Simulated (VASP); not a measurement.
# In2Te2O (Imm2) in VASP: single point with PBE

Aim: the single point of In2Te2O with PBE.

Program: VASP 6.6.1. These are calculated values, not measurements. Logs are shortened: lines on timing, memory, paths and dates and some standing lists are left out, and cuts for length are marked.

## 1. The cell of the first run

Symmetry: Imm2, No. 44, orthorhombic system. Conventional cell: a = 4.469 Å, b = 12.457 Å, c = 5.835 Å, α = 90.00°, β = 90.00°, γ = 90.00°. Within 2.7 Å of In (site symmetry m) lie 1 O at 2.02 Å. Te (site symmetry m) has 3 In at 2.83 to 2.88 Å and 1 Te at 3.72 Å within 3.8 Å. O (site symmetry mm2) has 2 In at 2.02 Å within 2.7 Å.

## 2. Single point, PBE

The input, INCAR:

```
PREC = Accurate ; ENCUT = 520
EDIFF = 1E-7 ; ISMEAR = 0
SIGMA = 0.15 ; LREAL = False
LASPH = True ; NELM = 60
ALGO = Normal ; ISIF = 2
LWAVE = False ; LCHARG = False
GGA = PE ; NBANDS = 30
```

The input, KPOINTS:

```
regular mesh
0
Gamma
  4 4 4
```

The input, POSCAR:

```
In2Te2O
1.0
   -2.2345709776      6.2282576227      2.9177306727
    2.2345709776     -6.2282576227      2.9177306727
    2.2345709776      6.2282576227     -2.9177306727
In Te O
2 2 1
Direct
    0.6827711095      0.0408680504      0.6419030591
    0.3989649914      0.0408680504      0.3580969409
    0.3790842169      0.2298497010      0.1492345159
    0.0806151852      0.2298497010      0.8507654841
    0.7085644971      0.2085644971      0.5000000000
```

Potentials or basis: VASP PAW PBE potentials, release 64 (In_d, Te, O).

The run is started by

```console
$ cat potpaw_PBE.64/In_d/POTCAR potpaw_PBE.64/Te/POTCAR potpaw_PBE.64/O/POTCAR > POTCAR
$ mpirun -np 1 vasp_std > vasp.out
```

OUTCAR:

```text
PREC = Accurate
   ENCUT = 520
   EDIFF = 1E-7
   ISMEAR = 0
   LREAL = False
   LASPH = True
   NELM = 60
   ISIF = 2
   GGA = PE

 ion  position               nearest neighbor table
   1  0.683  0.041  0.642-   5 2.02   4 2.83   3 2.88   3 2.88   2 3.54
   2  0.399  0.041  0.358-   5 2.02   3 2.83   4 2.88   4 2.88   1 3.54
   3  0.379  0.230  0.149-   2 2.83   1 2.88   1 2.88
   4  0.081  0.230  0.851-   1 2.83   2 2.88   2 2.88
   5  0.709  0.209  0.500-   2 2.02   1 2.02

  LATTYP: Found a body centered orthorhombic cell.
 ALAT       =     4.4691419552
 B/A-ratio  =     1.3057229786
 C/A-ratio  =     2.7872274746

  Lattice vectors:

 A1 = (  -2.2345709776,   6.2282576227,  -2.9177306727)
 A2 = (   2.2345709776,   6.2282576227,   2.9177306727)
 A3 = (   2.2345709776,  -6.2282576227,  -2.9177306727)

Analysis of symmetry for initial positions (statically):
=====================================================================
 Subroutine PRICEL returns:
 Original cell was already a primitive cell.

 Routine SETGRP: Setting up the symmetry group for a
 body centered orthorhombic supercell.

 Subroutine GETGRP returns: Found  4 space group operations
 (whereof  4 operations were pure point group operations)
 out of a pool of  8 trial point group operations.

The static configuration has the point symmetry C_2v.

Analysis of symmetry for dynamics (positions and initial velocities):
=====================================================================
 Subroutine PRICEL returns:
 Original cell was already a primitive cell.

 Routine SETGRP: Setting up the symmetry group for a
 body centered orthorhombic supercell.

 Subroutine GETGRP returns: Found  4 space group operations
 (whereof  4 operations were pure point group operations)
 out of a pool of  8 trial point group operations.

The dynamic configuration has the point symmetry C_2v.

 Subroutine INISYM returns: Found  4 space group operations
 (whereof  4 operations are pure point group operations),
 and found     1 'primitive' translations

----------------------------------------------------------------------------------------

                                     Primitive cell

  volume of cell :     162.4299

  direct lattice vectors                    reciprocal lattice vectors
    -2.234570978  6.228257623  2.917730673     0.000000000  0.080279274  0.171366057
     2.234570978 -6.228257623  2.917730673     0.223756598  0.000000000  0.171366057
     2.234570978  6.228257623 -2.917730673     0.223756598  0.080279274  0.000000000

  length of vectors
     7.231711606  7.231711606  7.231711606     0.189238176  0.281839210  0.237722058

  position of ions in fractional coordinates (direct lattice)
     0.682771110  0.040868050  0.641903059
     0.398964991  0.040868050  0.358096941
     0.379084217  0.229849701  0.149234516
     0.080615185  0.229849701  0.850765484
     0.708564497  0.208564497  0.500000000

  ion indices of the primitive-cell ions
   primitive index   ion index
                 1           1
                 2           2
                 3           3
                 4           4
                 5           5

----------------------------------------------------------------------------------------

 KPOINTS: regular mesh

Automatic generation of k-mesh.
 Grid dimensions read from file:
 generate k-points for:    4    4    4

 Generating k-lattice:

  Cartesian coordinates                     Fractional coordinates (reciprocal lattice)
     0.000000000  0.020069818  0.042841514     0.250000000  0.000000000 -0.000000000
     0.055939150  0.000000000  0.042841514     0.000000000  0.250000000  0.000000000
     0.055939150  0.020069818  0.000000000    -0.000000000  0.000000000  0.250000000

  Length of vectors
     0.047309544  0.070459803  0.059430515

  Shift w.r.t. Gamma in fractional coordinates (k-lattice)
     0.000000000  0.000000000  0.000000000

 Subroutine IBZKPT returns following result:
 ===========================================

 Found     18 irreducible k-points:

 Following reciprocal coordinates:
            Coordinates               Weight
  0.000000  0.000000  0.000000      1.000000
  0.250000  0.000000  0.000000      4.000000
  0.500000  0.000000  0.000000      2.000000
  0.000000  0.250000 -0.000000      4.000000
  0.250000  0.250000  0.000000      8.000000
  0.500000  0.250000  0.000000      8.000000
[... 10 lines left out ...]
 -0.250000 -0.250000  0.250000      2.000000
  0.500000  0.500000  0.500000      1.000000
   k-points           NKPTS =     18   k-points in BZ     NKDIM =     18   number of bands    NBANDS=     30
   number of dos      NEDOS =    301   number of ions     NIONS =      5
   total plane-waves  NPLWV = 157464
   dimension x,y,z NGX =    54 NGY =   54 NGZ =   54
   dimension x,y,z NGXF=   108 NGYF=  108 NGZF=  108
   ions per type =               2   2   1
   NGX,Y,Z   is equivalent  to a cutoff of  12.41, 12.41, 12.41 a.u.
   NGXF,Y,Z  is equivalent  to a cutoff of  24.83, 24.83, 24.83 a.u.
 SYSTEM =  unknown system
   PREC   = accura    normal or accurate (medium, high low for compatibility)
   ISTART =      0    job   : 0-new  1-cont  2-samecut
   ICHARG =      2    charge: 1-file 2-atom 10-const
   ISPIN  =      1    spin polarized calculation?
   LNONCOLLINEAR =      F non collinear calculations
   LSORBIT =      F    spin-orbit coupling
   LASPH  =      T    aspherical Exc in radial PAW
   ENCUT  =  520.0 eV  38.22 Ry    6.18 a.u.  13.45 13.45 13.45*2*pi/ulx,y,z
   NELM   =     60;   NELMIN=  2; NELMDL= -5     # of ELM steps
   EDIFF  = 0.1E-06   stopping-criterion for ELM
   LREAL  =      F    real-space projection
   EDIFFG = 0.1E-05   stopping-criterion for IOM
   NSW    =      0    number of steps for IOM
   IBRION =     -1    ionic relax: 0-MD 1-quasi-New 2-CG
   NFREE  =      0    steps in history (QN), initial steepest desc. (CG)
   ISIF   =      2    stress and relaxation
   ISYM   =      2    0-nonsym 1-usesym 2-fastsym
   POTIM  = 0.5000    time-step for ionic-motion
   TEBEG  =    0.0;   TEEND  =   0.0 temperature during run
   PSTRESS=    0.0 pullay stress
   NELECT =      44.0000    total number of electrons
   NUPDOWN=      -1.0000    fix difference up-down
   EMIN   =  10.00;   EMAX   =-10.00  energy-range for DOS
   EFERMI =   0.00;   METHOD = LEGACY
   ISMEAR =     0;   SIGMA  =   0.15  broadening in eV -4-tet -1-fermi 0-gaus
   EFERMI_NEDOS =   21; number of points for ismear=-14 and -15
   IALGO  =     38    algorithm
   IMIX   =      4    mixing-type and parameters
     AMIX     =   0.40;   BMIX     =  1.00
     AMIX_MAG =   1.60;   BMIX_MAG =  1.00
  volume/ion in A,a.u.               =      32.49       219.23
  Fermi-wavevector in a.u.,A,eV,Ry     =   1.059263  2.001717 15.266252  1.122038
  Thomas-Fermi vector in A             =   2.194602
   LORBIT       =      0    0 simple, 1 ext, 2 COOP (PROOUT), +10 PAW based schemes
   GGA     = PE    functional components
   LHFCALC =     F    Hartree Fock is set to
   AEXX    =    0.0000 exact exchange contribution
   IVDW    =     0    specifies the selected vdW correction
   LEPSILON=     F    determine dielectric tensor
   LRPA    =     F    only Hartree local field effects (RPA)
 non-spin polarized calculation
 Gauss-broadening in eV      SIGMA  =   0.15
  energy-cutoff  :      520.00
  volume of cell :      162.43
 maximum number of plane-waves:      4409
 NGX is ok and might be reduce to    54
   NGX = 27   NGY = 27   NGZ = 27

 number of electron      44.0000005 magnetization

 Free energy of the ion-electron system (eV)
  ---------------------------------------------------
  ext. energy  EPLUGINS =         0.00000000
  ---------------------------------------------------
  free energy    TOTEN  =       -19.13290195 eV

  energy without entropy =      -19.13290194  energy(sigma->0) =      -19.13290195

 E-fermi :   3.4547     XC(G=0):  -8.2497

 val. band max:        2.8698218971   @ k =   0.0000   0.2500  -0.0000
 cond. band min:       4.0070403747   @ k =   0.0000   0.0000   0.0000
 fundamental gap:      1.1372184776
 Fermi energy:         3.4546518644

 k-point     1 :       0.0000    0.0000    0.0000
  band No.  band energies     occupation
      1     -14.1983      2.00000
      2     -10.8998      2.00000
      3     -10.8750      2.00000
      4     -10.8608      2.00000
      5     -10.8493      2.00000
      6     -10.8355      2.00000
[... 22 lines left out ...]
     29       9.7485      0.00000
     30       9.9690      0.00000

 k-point     2 :       0.2500    0.0000    0.0000
  band No.  band energies     occupation
      1     -14.1977      2.00000
      2     -10.9004      2.00000
      3     -10.8745      2.00000
      4     -10.8582      2.00000
      5     -10.8523      2.00000
      6     -10.8394      2.00000
[... 22 lines left out ...]
     29       9.0168      0.00000
     30       9.7328      0.00000

 k-point     3 :       0.5000    0.0000    0.0000
  band No.  band energies     occupation
      1     -14.1971      2.00000
      2     -10.9012      2.00000
      3     -10.8745      2.00000
      4     -10.8545      2.00000
      5     -10.8532      2.00000
      6     -10.8457      2.00000
[... 22 lines left out ...]
     29       8.8014      0.00000
     30       9.9470      0.00000

 k-point     4 :       0.0000    0.2500   -0.0000
  band No.  band energies     occupation
      1     -14.1947      2.00000
      2     -10.9066      2.00000
      3     -10.9019      2.00000
      4     -10.8720      2.00000
      5     -10.8465      2.00000
      6     -10.8256      2.00000
[... 418 lines left out ...]
     29       8.9327      0.00000
     30      10.1437      0.00000

 k-point    17 :      -0.2500   -0.2500    0.2500
  band No.  band energies     occupation
      1     -14.1971      2.00000
      2     -10.8940      2.00000
      3     -10.8866      2.00000
      4     -10.8534      2.00000
      5     -10.8500      2.00000
      6     -10.8455      2.00000
[... 22 lines left out ...]
     29       8.2504      0.00000
     30      10.3973      0.00000

 k-point    18 :       0.5000    0.5000    0.5000
  band No.  band energies     occupation
      1     -14.1966      2.00000
      2     -10.9366      2.00000
      3     -10.8784      2.00000
      4     -10.8531      2.00000
      5     -10.8432      2.00000
      6     -10.8235      2.00000
[... 22 lines left out ...]
     29       9.5867      0.00000
     30       9.9209      0.00000

------------------------ aborting loop because EDIFF is reached ----------------------------------------

  FORCE on cell =-STRESS in cart. coord.  units (eV):
  Direction    XX          YY          ZZ          XY          YZ          ZX
  --------------------------------------------------------------------------------------
  -------------------------------------------------------------------------------------
  Total        0.6644330      0.5542737      0.5624821      0.0000000      0.0000000      0.0000000
  in kB        6.5538401      5.4672499      5.5482164      0.0000000      0.0000000      0.0000000
  external PRESSURE =       5.8564355 kB  Pullay stress =       0.0000000 kB

 VOLUME and BASIS-vectors are now :
 -----------------------------------------------------------------------------
  energy-cutoff  :      520.00
  volume of cell :      162.43
      direct lattice vectors                 reciprocal lattice vectors
    -2.234570978  6.228257623  2.917730673     0.000000000  0.080279274  0.171366057
     2.234570978 -6.228257623  2.917730673     0.223756598  0.000000000  0.171366057
     2.234570978  6.228257623 -2.917730673     0.223756598  0.080279274  0.000000000

 POSITION                                       TOTAL-FORCE (eV/Angst)
 -----------------------------------------------------------------------------------
      0.00000      7.99588      0.23848         0.000000      0.088837      0.014933
     -0.00000      4.46064      0.23848        -0.000000     -0.088837      0.014933
      0.00000      1.85894      1.34128         0.000000     -0.058873     -0.057380
      2.23457      4.36932     -1.57645        -0.000000      0.058873     -0.057380
      0.00000      6.22826      1.21707         0.000000      0.000000      0.084895
 -----------------------------------------------------------------------------------
    total drift:                                0.000000     -0.000001      0.000055

  FREE ENERGIE OF THE ION-ELECTRON SYSTEM (eV)
  ---------------------------------------------------
  free  energy   TOTEN  =       -19.1329019471 eV

  energy  without entropy=      -19.1329019436  energy(sigma->0) =      -19.13290195
```

Wall time 7.3 min (1 thread of Intel Xeon 8259CL, shared host); peak memory 0.4 GiB.

What came out:

```yaml
Free_energy: -19.1329 eV
Pressure: 0.6 GPa
Largest_force: 0.090 eV/Å
Band_gap_on_the_k_mesh: 1.14 eV (least direct gap 1.19 eV)
```

Forces on the atoms (eV/Å):
```
In   0.000  0.089  0.015
In   0.000 -0.089  0.015
Te   0.000 -0.059 -0.057
Te   0.000  0.059 -0.057
O    0.000  0.000  0.085
```

Caveat: spin-orbit coupling is left out, which moves the levels of the heavy elements. A k mesh can miss the band edges.
